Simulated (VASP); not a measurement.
A run of VASP 6.6.1:

File INCAR:

```
ALGO = Normal
EDIFF = 1E-8
ENCUT = 520
GGA = PE
ISIF = 2
ISMEAR = -1
LASPH = True
LCHARG = False
LEFG = True
LREAL = False
LWAVE = False
NBANDS = 9
NELM = 80
PREC = Accurate
SIGMA = 0.03
```

Contents of KPOINTS:

```
k-points
0
Gamma
  16 16 16
```

File POSCAR:

```
Se
1.0
    0.0000000000      2.1517078671      2.1517078671
    2.1517078671      0.0000000000      2.1517078671
    2.1517078671      2.1517078671      0.0000000000
Se
1
Direct
    0.0000000000      0.0000000000      0.0000000000
```

Potentials or basis: VASP PAW PBE potentials, release 64 (Se).

The run is started by

```sh
$ cat potpaw_PBE.64/Se/POTCAR > POTCAR
$ mpirun -np 1 vasp_std > vasp.out
```

Hardware: 1 thread of Intel(R) Xeon(R) 6975P-C (Granite Rapids) (shared host).

How long does it take, and how much memory?

Wall time 7.5 s on 1 thread of Intel(R) Xeon(R) 6975P-C (Granite Rapids), on a shared host, peak memory 0.15 GiB. Counts: scf iterations 13, k points 145.
